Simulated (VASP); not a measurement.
A run of VASP 6.6.1 is set up as follows.

Contents of INCAR:

```
SYSTEM = W7S16
ALGO = Normal
EDIFF = 1E-5
EDIFFG = -0.03
ENCUT = 350
GGA = PS
IBRION = 2
ISIF = 2
ISMEAR = 0
ISPIN = 2
ISYM = 0
KPAR = 4
LASPH = .TRUE.
LCHARG = .FALSE.
LMAXMIX = 4
LORBIT = 11
LREAL = Auto
LWAVE = .FALSE.
MAGMOM = 0 0 0 0 0 0 0 0 0 0 0 0.17 0.17 0.17 0 0 0 0 0 0.17 0.17 0.17 0
NELECT = 195.0
NELM = 120
NSW = 60
NUPDOWN = 1
PREC = Accurate
SIGMA = 0.03
```

KPOINTS

```
k-points
0
G
  3 3 2
  0 0 0
```

The input POSCAR:

```
W7S16
1.0
    6.3064000000      0.0000000000      0.0000000000
   -3.1532000000      5.4615026064      0.0000000000
    0.0000000000      0.0000000000     12.3230000000
W S
7 16
Direct
    0.1639060000      0.8341390000      0.2478620000
    0.6671180000      0.3366510000      0.2550900000
    0.6791230000      0.8409100000      0.2521580000
    0.3322270000      0.1730680000      0.7526890000
    0.3440440000      0.6715840000      0.7503550000
    0.8274730000      0.1614240000      0.7511790000
    0.8381270000      0.6688860000      0.7451860000
    0.1690850000      0.3350220000      0.6223690000
    0.1604540000      0.8283650000      0.6219770000
    0.6600950000      0.3299980000      0.6236590000
    0.6708180000      0.8304150000      0.6264720000
    0.3390310000      0.1809840000      0.1223740000
    0.3354400000      0.6717210000      0.1223400000
    0.8303090000      0.1758130000      0.1219610000
    0.8305380000      0.6616940000      0.1244900000
    0.1658830000      0.3262580000      0.8789130000
    0.1661520000      0.8291450000      0.8742320000
    0.6675090000      0.3419460000      0.8779830000
    0.6702850000      0.8390180000      0.8780490000
    0.3270430000      0.1568760000      0.3773050000
    0.3276800000      0.6626330000      0.3714410000
    0.8291730000      0.1723270000      0.3793730000
    0.8295990000      0.6672130000      0.3771360000
```

Potentials or basis: VASP PAW PBE potentials, release 64 (W_sv, S).

Run with:

```console
$ cat potpaw_PBE.64/W_sv/POTCAR potpaw_PBE.64/S/POTCAR > POTCAR
$ mpirun -np 4 vasp_std > vasp.out
```

Task: Predict the energy gained by relaxing.

Result: 32.0 meV/atom.

Final structure:
```cif
data_structure
_symmetry_space_group_name_H-M 'P 1'
_symmetry_Int_Tables_number 1
_cell_length_a 6.3064
_cell_length_b 6.3064
_cell_length_c 12.3230
_cell_angle_alpha 90.000
_cell_angle_beta 90.000
_cell_angle_gamma 120.000
_cell_volume 424.43
loop_
_atom_site_label
_atom_site_type_symbol
_atom_site_fract_x
_atom_site_fract_y
_atom_site_fract_z
_atom_site_occupancy
W1 W 0.18206 0.84245 0.25009 1
W2 W 0.65663 0.32633 0.24868 1
W3 W 0.65668 0.83436 0.25179 1
W4 W 0.33328 0.16734 0.74999 1
W5 W 0.33318 0.66757 0.75054 1
W6 W 0.83352 0.16751 0.75022 1
W7 W 0.83353 0.66760 0.75023 1
S1 S 0.16686 0.33452 0.62298 1
S2 S 0.16679 0.83363 0.62280 1
S3 S 0.66727 0.33445 0.62309 1
S4 S 0.66603 0.83387 0.62283 1
S5 S 0.31023 0.19651 0.14058 1
S6 S 0.35881 0.71871 0.11033 1
S7 S 0.83360 0.18327 0.12827 1
S8 S 0.83882 0.67532 0.12717 1
S9 S 0.16674 0.33396 0.87749 1
S10 S 0.16664 0.83487 0.87762 1
S11 S 0.66621 0.33367 0.87768 1
S12 S 0.66713 0.83442 0.87740 1
S13 S 0.35504 0.14379 0.38891 1
S14 S 0.30802 0.61413 0.35823 1
S15 S 0.82508 0.15073 0.37456 1
S16 S 0.83894 0.66710 0.37312 1
```

Caveat: the k points lie up to 0.38 Å⁻¹ apart; the cell differs from its parent crystal (atoms moved at random); the total moment is fixed, so each spin has its own Fermi level.

Time and hardware: the PBEsol relaxation behind this (23 atoms in its input) took 1.9 h (wall time) on 4 MPI ranks of Intel Xeon Platinum 8488C (Sapphire Rapids). The host was shared with other jobs, which can slow a run.
